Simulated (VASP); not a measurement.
# Te2Mo in VASP: further runs

The runs below take Te2Mo through single point, with PBE+D3(BJ).

Everything below comes from runs of VASP 6.6.1. Logs are shortened: lines on timing, memory, paths and dates and some standing lists are left out, and cuts for length are marked.

### 1 The cell of the first run

The cell holds a slab with vacuum, 6 atoms: a = 3.504 Å, b = 3.504 Å, c = 24.768 Å, α = 90.00°, β = 90.00°, γ = 120.00°.

### 2 Single point, PBE+D3(BJ)

File INCAR:

```
ALGO = Normal
DIPOL = 0.5 0.5 0.397
EDIFF = 1E-6
ENCUT = 520
GGA = PE
IDIPOL = 3
ISIF = 2
ISMEAR = 0
IVDW = 12
LASPH = T
LCHARG = F
LDIPOL = T
LREAL = F
LWAVE = F
NBANDS = 35
NELM = 100
PREC = Accurate
SIGMA = 0.05
```

File KPOINTS:

```
k-points
0
Gamma
  9 9 1
```

File POSCAR:

```
Te2Mo
1.0
    3.5038818256      0.0000000000      0.0000000000
   -1.7519409128      3.0344506729      0.0000000000
    0.0000000000      0.0000000000     24.7677191314
Te Mo
4 2
Direct
    0.3333333333      0.6666666667      0.1816881069
    0.3333333333      0.6666666667      0.3284056769
    0.3333333333      0.6666666667      0.4656811354
    0.3333333333      0.6666666667      0.6123987054
    0.6666666667      0.3333333333      0.2550468919
    0.0000000000      1.0000000000      0.5390399204
```

Potentials or basis: VASP PAW PBE potentials, release 64 (Te, Mo_sv).

The run is started by

```console
$ cat potpaw_PBE.64/Te/POTCAR potpaw_PBE.64/Mo_sv/POTCAR > POTCAR
$ mpirun -np 1 vasp_std > vasp.out
```

OUTCAR:

```text
EDIFF = 1E-6
   ENCUT = 520
   GGA = PE
   ISIF = 2
   ISMEAR = 0
   IVDW = 12
   LASPH = T
   LREAL = F
   NELM = 100
   PREC = Accurate
 IVDW          = 12

 ion  position               nearest neighbor table
   1  0.333  0.667  0.182-   5 2.72   5 2.72   5 2.72   2 3.63
   2  0.333  0.667  0.328-   5 2.72   5 2.72   5 2.72   3 3.40   1 3.63
   3  0.333  0.667  0.466-   6 2.72   6 2.72   6 2.72   2 3.40   4 3.63
   4  0.333  0.667  0.612-   6 2.72   6 2.72   6 2.72   3 3.63
   5  0.667  0.333  0.255-   2 2.72   1 2.72   2 2.72   1 2.72   2 2.72   1 2.72
   6  0.000  0.000  0.539-   4 2.72   3 2.72   4 2.72   3 2.72   4 2.72   3 2.72

  LATTYP: Found a hexagonal cell.
 ALAT       =     3.5038818256
 C/A-ratio  =     7.0686513884

  Lattice vectors:

 A1 = (   3.5038818256,   0.0000000000,   0.0000000000)
 A2 = (  -1.7519409128,   3.0344506729,   0.0000000000)
 A3 = (   0.0000000000,   0.0000000000,  24.7677191314)

Analysis of symmetry for initial positions (statically):
=====================================================================
 Subroutine PRICEL returns:
 Original cell was already a primitive cell.

 Routine SETGRP: Setting up the symmetry group for a
 hexagonal supercell.

 Subroutine GETGRP returns: Found 12 space group operations
 (whereof  6 operations were pure point group operations)
 out of a pool of 24 trial point group operations.

The static configuration has the point symmetry C_3v.
 The point group associated with its full space group is D_3d.

Analysis of symmetry for dynamics (positions and initial velocities):
=====================================================================
 Subroutine PRICEL returns:
 Original cell was already a primitive cell.

 Routine SETGRP: Setting up the symmetry group for a
 hexagonal supercell.

 Subroutine GETGRP returns: Found 12 space group operations
 (whereof  6 operations were pure point group operations)
 out of a pool of 24 trial point group operations.

The dynamic configuration has the point symmetry C_3v.
 The point group associated with its full space group is D_3d.

 Subroutine INISYM returns: Found 12 space group operations
 (whereof  6 operations are pure point group operations),
 and found     1 'primitive' translations

----------------------------------------------------------------------------------------

                                     Primitive cell

  volume of cell :     263.3392

  direct lattice vectors                    reciprocal lattice vectors
[... 92 lines left out ...]
   PSTRESS=    0.0 pullay stress
   NELECT =      52.0000    total number of electrons
   NUPDOWN=      -1.0000    fix difference up-down
   EMIN   =  10.00;   EMAX   =-10.00  energy-range for DOS
   EFERMI =   0.00;   METHOD = LEGACY
   ISMEAR =     0;   SIGMA  =   0.05  broadening in eV -4-tet -1-fermi 0-gaus
   EFERMI_NEDOS =   21; number of points for ismear=-14 and -15
   IALGO  =     38    algorithm
   IMIX   =      4    mixing-type and parameters
     AMIX     =   0.40;   BMIX     =  1.00
     AMIX_MAG =   1.60;   BMIX_MAG =  1.00
  volume/ion in A,a.u.               =      43.89       296.18
  Fermi-wavevector in a.u.,A,eV,Ry     =   0.953317  1.801508 12.365161  0.908814
  Thomas-Fermi vector in A             =   2.081961
   LORBIT       =      0    0 simple, 1 ext, 2 COOP (PROOUT), +10 PAW based schemes
   GGA     = PE    functional components
   LHFCALC =     F    Hartree Fock is set to
   AEXX    =    0.0000 exact exchange contribution
   IVDW    =    12    specifies the selected vdW correction
   LEPSILON=     F    determine dielectric tensor
   LRPA    =     F    only Hartree local field effects (RPA)
 non-spin polarized calculation
 Gauss-broadening in eV      SIGMA  =   0.05
  energy-cutoff  :      520.00
  volume of cell :      263.34
 maximum number of plane-waves:      7173
 NGX is ok and might be reduce to    28

 dipolmoment           0.000000      0.000000      0.000031 electrons x Angstroem

 number of electron      51.9999997 magnetization

 dipolmoment           0.000000      0.000000     -0.000002 electrons x Angstroem

 Free energy of the ion-electron system (eV)
  ---------------------------------------------------
  ext. energy  EPLUGINS =         0.00000000
  ---------------------------------------------------
  free energy    TOTEN  =       -35.73209045 eV

  energy without entropy =      -35.73209045  energy(sigma->0) =      -35.73209045

 E-fermi :   2.8862     XC(G=0):  -6.3715

 val. band max:        2.6240093320   @ k =   0.1111   0.0000   0.0000
 cond. band min:       3.5473799844   @ k =   0.2222   0.2222   0.0000
 fundamental gap:      0.9233706524
 Fermi energy:         2.8862344240

 k-point     1 :       0.0000    0.0000    0.0000
  band No.  band energies     occupation
      1     -58.1662      2.00000
      2     -58.1662      2.00000
      3     -32.3493      2.00000
      4     -32.3493      2.00000
      5     -32.1972      2.00000
      6     -32.1972      2.00000
[... 445 lines left out ...]
     34       7.0903      0.00000
     35       7.0907      0.00000

------------------------ aborting loop because EDIFF is reached ----------------------------------------

 vacuum level on the upper side and lower side of the slab       (xc-potential included)        -0.143        -0.144

 Edisp (eV)   -2.80512

 E8    (eV) :    -1.3268

  FORCE on cell =-STRESS in cart. coord.  units (eV):
  Direction    XX          YY          ZZ          XY          YZ          ZX
  --------------------------------------------------------------------------------------
  -------------------------------------------------------------------------------------
  Total      -0.08278    -0.08278     2.33175     0.00000     0.00000     0.00000
  in kB      -0.50361    -0.50361    14.18658     0.00000     0.00000     0.00000
  external pressure =        4.39 kB  Pullay stress =        0.00 kB

 VOLUME and BASIS-vectors are now :
 -----------------------------------------------------------------------------
  energy-cutoff  :      520.00
  volume of cell :      263.34
      direct lattice vectors                 reciprocal lattice vectors
     3.503881826  0.000000000  0.000000000     0.285397753  0.164774470  0.000000000
    -1.751940913  3.034450673  0.000000000     0.000000000  0.329548939  0.000000000
     0.000000000  0.000000000 24.767719131     0.000000000  0.000000000  0.040375135

 POSITION                                       TOTAL-FORCE (eV/Angst)
 -----------------------------------------------------------------------------------
     -0.00000      2.02297      4.50000        -0.000000      0.000000      0.013579
     -0.00000      2.02297      8.13386         0.000000      0.000000     -0.505592
     -0.00000      2.02297     11.53386        -0.000000     -0.000000      0.505592
     -0.00000      2.02297     15.16772        -0.000000      0.000000     -0.013579
      1.75194      1.01148      6.31693         0.000000      0.000000     -0.115353
      0.00000      0.00000     13.35079        -0.000000      0.000000      0.115353
 -----------------------------------------------------------------------------------
    total drift:                               -0.000000      0.000000     -0.000066

  FREE ENERGIE OF THE ION-ELECTRON SYSTEM (eV)
  ---------------------------------------------------
  free  energy   TOTEN  =       -38.5372079250 eV

  energy  without entropy=      -38.5372079250  energy(sigma->0) =      -38.53720793

 vacuum level on the upper side and lower side of the slab         7.209         7.209
```

OSZICAR:

```text
N       E                     dE             d eps       ncg     rms          rms(c)
DAV:   1     0.375379975735E+03    0.37538E+03   -0.25956E+04  1024   0.123E+03
DAV:   2    -0.140619372999E+02   -0.38944E+03   -0.37861E+03  1090   0.283E+02
DAV:   3    -0.362552295783E+02   -0.22193E+02   -0.21825E+02  1045   0.593E+01
[... 16 lines left out ...]
DAV:  20    -0.357320618369E+02   -0.26214E-04   -0.82943E-07   669   0.408E-03    0.766E-03
DAV:  21    -0.357320820938E+02   -0.20257E-04   -0.58276E-07   699   0.239E-03    0.666E-03
DAV:  22    -0.357320873645E+02   -0.52707E-05   -0.21077E-07   619   0.178E-03    0.303E-03
DAV:  23    -0.357320900853E+02   -0.27208E-05   -0.12804E-07   563   0.108E-03    0.797E-04
DAV:  24    -0.357320904481E+02   -0.36272E-06   -0.32895E-08   509   0.639E-04
   1 F= -.38537208E+02 E0= -.38537208E+02  d E =-.237088E-14
```

stdout:

```text
POSCAR found type information on POSCAR TeMo
 POSCAR found :  2 types and       6 ions
 scaLAPACK will be used
 LDA part: xc-table for (Slater+PW92), standard interpolation
 POSCAR, INCAR and KPOINTS ok, starting setup
 FFT: planning ... GRIDC
 FFT: planning ... GRID_SOFT
 FFT: planning ... GRID
 WAVECAR not read
 entering main loop
```

Wall time 3.4 min (1 thread of Intel Xeon Platinum 8259CL at 2.50GHz (Skylake/Cascade Lake), shared host); peak memory 0.41 GiB.

What came out:

```
Free energy                : -38.5372 eV
Largest force              : 0.506 eV/Å
Band gap on the k mesh     : 0.92 eV (least direct gap 1.19 eV)
Dispersion energy per atom : -0.468 eV
```

Forces on the atoms (eV/Å):
```
Te   0.000  0.000  0.014
Te   0.000  0.000 -0.506
Te   0.000  0.000  0.506
Te   0.000  0.000 -0.014
Mo   0.000  0.000 -0.115
Mo   0.000  0.000  0.115
```

Caveat: spin-orbit coupling is left out, which moves the levels of the heavy elements.

### 3 Single point, PBE+D3(BJ)

File INCAR:

```
SYSTEM = Te2Mo
ALGO = Normal ; DIPOL = 0.5 0.5 0.408
EDIFF = 1E-7 ; ENCUT = 520
GGA = PE ; IDIPOL = 3
ISIF = 2 ; ISMEAR = 0
IVDW = 12 ; LASPH = .True.
LCHARG = .False. ; LDIPOL = .True.
LREAL = .False. ; LWAVE = .False.
NBANDS = 35 ; NELM = 100
PREC = Accurate ; SIGMA = 0.05
```

File KPOINTS:

```
k-points
0
Gamma
  9 9 1
  0 0 0
```

File POSCAR:

```
Te2Mo
1.0
    3.5038818256      0.0000000000      0.0000000000
   -1.7519409128      3.0344506729      0.0000000000
    0.0000000000      0.0000000000     24.7677191314
Te Mo
4 2
Direct
    0.3333333333      0.6666666667      0.1816881069
    0.3333333333      0.6666666667      0.3284056769
    0.3333333333      0.6666666667      0.4870799568
    0.3333333333      0.6666666667      0.6337975269
    0.6666666667      0.3333333333      0.2550468919
    0.0000000000      1.0000000000      0.5604387419
```

Potentials or basis: VASP PAW PBE potentials, release 64 (Te, Mo_sv).

The run is started by

```console
$ cat potpaw_PBE.64/Te/POTCAR potpaw_PBE.64/Mo_sv/POTCAR > POTCAR
$ mpirun -np 1 vasp_std > vasp.out
```

It took 3.6 min on 1 thread of Intel Xeon Platinum 8259CL at 2.50GHz (Skylake/Cascade Lake), shared host; peak memory 0.4 GiB.

It converged, with:

```yaml
Free_energy: -38.6658 eV
Largest_force: 0.013 eV/Å
Band_gap_on_the_k_mesh: 1.16 eV (least direct gap 1.19 eV)
Dispersion_energy_per_atom: -0.450 eV
```

Forces in eV/Å, atoms in the order of the input:
```
Te   0.000  0.000  0.000
Te   0.000  0.000 -0.002
Te   0.000  0.000  0.002
Te   0.000  0.000  0.000
Mo   0.000  0.000 -0.013
Mo   0.000  0.000  0.013
```

Levels at points of the mesh, in eV from the valence-band top:
```
           k point  band 22  band 23  band 24  band 25  band 26  band 27  band 28  band 29  band 30  band 31
(0.00, 0.00, 0.00)    -0.82    -0.82    -0.82    -0.70    -0.26     3.16     3.16     3.23     3.23     3.45
```

Caveat: spin-orbit coupling is left out, which moves the levels of the heavy elements.

### 4 Single point, PBE+D3(BJ)

File INCAR:

```
SYSTEM = Te2Mo
PREC     = Accurate       ! precision mode
ENCUT    = 520            ! plane-wave cutoff, eV
EDIFF    = 1E-6           ! SCF threshold, eV
ISMEAR   = 0              ! smearing method
SIGMA    = 0.05           ! smearing width, eV
LREAL    = .False.        ! projectors in reciprocal space
LASPH    = .True.         ! aspherical terms in the spheres
NELM     = 100            ! most SCF steps
ALGO     = Normal         ! electronic algorithm
ISIF     = 2              ! what is computed and relaxed
LWAVE    = .False.        ! write WAVECAR
LCHARG   = .False.        ! write CHGCAR
LDIPOL   = .True.       
IDIPOL   = 3            
DIPOL    = 0.5 0.5 0.428
GGA      = PE             ! functional
IVDW     = 12             ! dispersion correction
NBANDS   = 35             ! bands
```

File KPOINTS:

```
regular mesh
0
Gamma
  9 9 1
  0 0 0
```

File POSCAR:

```
Te2Mo
1.0
    3.5038818256      0.0000000000      0.0000000000
   -1.7519409128      3.0344506729      0.0000000000
    0.0000000000      0.0000000000     24.7677191314
Te Mo
4 2
Direct
    0.3333333333      0.6666666667      0.1816881069
    0.3333333333      0.6666666667      0.3284056769
    0.3333333333      0.6666666667      0.5274550917
    0.3333333333      0.6666666667      0.6741726617
    0.6666666667      0.3333333333      0.2550468919
    0.0000000000      1.0000000000      0.6008138767
```

The run is started by

```console
$ cat potpaw_PBE.64/Te/POTCAR potpaw_PBE.64/Mo_sv/POTCAR > POTCAR
$ mpirun -np 1 vasp_std > vasp.out
```

Wall time 3.5 min (1 thread of Intel Xeon Platinum 8259CL at 2.50GHz (Skylake/Cascade Lake), shared host); peak memory 0.42 GiB.

Results (log left out):

* Free energy: -38.5877 eV
* Largest force: 0.088 eV/Å
* Band gap on the k mesh: 1.19 eV
* Dispersion energy per atom: -0.428 eV

Forces in eV/Å, atoms in the order of the input:
```
Te   0.000  0.000 -0.008
Te   0.000  0.000  0.088
Te   0.000  0.000 -0.088
Te   0.000  0.000  0.008
Mo   0.000  0.000  0.013
Mo   0.000  0.000 -0.013
```

Levels at points of the mesh, in eV from the valence-band top:
```
           k point  band 24  band 25  band 26  band 27  band 28  band 29
(0.00, 0.00, 0.00)    -0.82    -0.65    -0.48     3.20     3.20     3.21
```

Caveat: spin-orbit coupling is left out, which moves the levels of the heavy elements.

### 5 The runs side by side

```tsv
cell	gap on the mesh (eV)	largest force (eV/Å)
as given, atomic positions A	0.92	0.51
as given, atomic positions B	1.16	0.01
as given, atomic positions C	1.19	0.09
```

Alike in all rows: task single point; level PBE+D3(BJ); potentials or basis VASP PAW PBE potentials, release 64 (Te, Mo_sv); no spin polarisation; k mesh 9 × 9 × 1; cutoff (eV) 520; smearing gaussian 0.05 eV.

Caveats: spin-orbit coupling is left out, which moves the levels of the heavy elements.

Absolute energies hang on the potentials; compare differences alone.
